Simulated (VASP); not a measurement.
RaF2: single point with PBE

The system is RaF2.

```
Ra F
1.0
     6.57346    0.00000    0.00000
     0.00000    6.77362    0.00000
     0.00000    0.00000    4.42445
Ra F
2 4
Cartesian
  0.0000 0.0000 0.0000
  3.2867 3.3868 2.2122
  1.8077 2.2014 0.0000
  5.0944 1.1854 2.2122
  1.4790 5.5882 2.2122
  4.7658 4.5722 0.0000
```

* Program: VASP 6.6.1
* Task: single point
* Functional: PBE
* Potentials or basis: VASP PAW PBE potentials, release 64 (Ra_sv, F)
* Cutoff: 520 eV
* k mesh: 4 × 4 × 4
* Occupations: gaussian, width 0.05 eV
* Spin: no spin polarisation

```
Pressure               : -5.0 GPa
Largest force          : 0.303 eV/Å
Band gap on the k mesh : 4.98 eV
```

Forces in eV/Å, atoms in the order of the input:
```
Ra   0.000  0.000  0.000
Ra   0.000  0.000  0.000
F    0.297  0.058  0.000
F    0.297 -0.058  0.000
F   -0.297  0.058  0.000
F   -0.297 -0.058  0.000
```

Stress tensor (GPa, compression positive):
```
-5.07  0.00  0.00
 0.00 -5.22  0.00
 0.00  0.00 -4.78
```

Levels at points of the mesh, in eV from the valence-band top:
| k point | band 22 | band 23 | band 24 | band 25 | band 26 | band 27 |
| --- | --- | --- | --- | --- | --- | --- |
| (0.00, 0.00, 0.00) | -0.08 | -0.08 | 0.00 | 4.98 | 6.88 | 7.27 |
| (0.50, 0.00, 0.00) | -0.18 | -0.04 | -0.04 | 6.41 | 6.41 | 7.33 |
| (0.00, 0.50, 0.00) | -0.18 | -0.04 | -0.04 | 6.32 | 6.32 | 7.25 |
| (0.50, 0.50, 0.00) | -0.15 | -0.15 | -0.15 | 6.50 | 6.50 | 7.85 |
| (0.00, 0.00, 0.50) | -0.20 | -0.02 | -0.02 | 7.33 | 7.33 | 7.45 |
| (0.50, 0.00, 0.50) | -0.10 | -0.07 | -0.07 | 7.07 | 7.07 | 8.04 |
| (0.00, 0.50, 0.50) | -0.14 | -0.08 | -0.08 | 6.98 | 6.98 | 7.81 |
| (0.50, 0.50, 0.50) | -0.10 | -0.08 | -0.08 | 7.30 | 7.30 | 8.27 |

Wall time 2 min on 1 thread of Intel(R) Xeon(R) 6975P-C (Granite Rapids) (shared host), peak memory 0.38 GiB.

Caveat: the cell stands under tension; spin-orbit coupling is left out, which moves the levels of the heavy elements. A k mesh can miss the band edges.
